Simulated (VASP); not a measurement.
MgS:

```
CELL_PARAMETERS angstrom
0.00000 2.83088 2.83088
2.83088 0.00000 2.83088
2.83088 2.83088 0.00000
ATOMIC_POSITIONS crystal
Mg 0.00000 0.00000 0.00000
S 0.25000 0.25000 0.25000
```

Program: VASP 6.6.1. Alike in all runs: task single point; potentials or basis VASP PAW PBE potentials, release 64 (Mg, S); no spin polarisation; cell as given; smearing gaussian 0.01 eV.

Problem. Order these runs on this cell by their band gap on the k mesh, lowest first.
A. level PBE; k mesh 8 × 8 × 8; cutoff (eV) 600
B. level r2SCAN; k mesh 4 × 4 × 4; cutoff (eV) 660
C. level PBEsol; k mesh 4 × 4 × 4; cutoff (eV) 600

Solution. C (3.29 eV), A (3.46 eV), B (4.12 eV).

Caveats: some runs use coarse meshes.

A k mesh can miss the band edges.

Cost: 3 timed runs behind this (inputs of 2 atoms) needed 12 to 80 s of wall time each, on one MPI rank of Intel Xeon 8259CL. The hosts were shared with other jobs, which can slow a run.
